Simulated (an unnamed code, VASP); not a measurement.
# Al2Cu: VASP beside the unnamed code

```
CELL_PARAMETERS angstrom
2.82885 0.00000 0.00000
-1.41443 2.44986 0.00000
0.00000 0.00000 6.35009
ATOMIC_POSITIONS crystal
Al 0.33333 0.66667 0.18430
Al 0.66667 0.33333 0.81570
Cu 0.00000 0.00000 0.50000
```

Alike in both runs: task relaxation of cell and atoms; functional PBE; k mesh 18 × 18 × 8; occupations gaussian, width 0.1 eV; no spin polarisation.

|  | VASP | unnamed code |
| --- | --- | --- |
| version | VASP 6.6.1 | unnamed code |
| potentials or method | VASP PAW PBE potentials, release 64 (Al, Cu) | scalar-relativistic, plane waves, PAW |
| plane-wave cutoff (eV) | 600 | 420 |
| valence electrons in the cell | 17 | 25 |

The unnamed code gave:

* gap on the k mesh at the Fermi level, each at its own relaxed structure (eV): none
* relaxed volume (Å³/atom): 14.77
* relaxed length of the cell vector where the two differ most in proportion (Å): 6.227

**Question.** Which values does VASP return?

**Answer.** gap on the k mesh at the Fermi level, each at its own relaxed structure (eV): none; relaxed volume (Å³/atom): 14.79; relaxed length of the cell vector where the two differ most in proportion (Å): 6.238.

A gap of «none» marks a metal or a gap that the smearing closes. VASP's potentials hold 17 valence electrons a cell and the unnamed code's 25, so a difference there can come from the potentials and not from the codes.

Cost of the runs:

- unnamed code: 43 s of wall time on 1 thread of an Intel Xeon Platinum 8488C (Sapphire Rapids), started by `dft run input.yaml --threads 1 --pin off --max-ram 2560MiB --backend cpu --events-out ev --progress --plain --runs-dir out`.

Each time is that of a single run on a host shared with other jobs, which can slow it. The unnamed code's time covers its whole relaxation, of 6 steps. The unnamed code was a development build. These times show the scale of the cost.
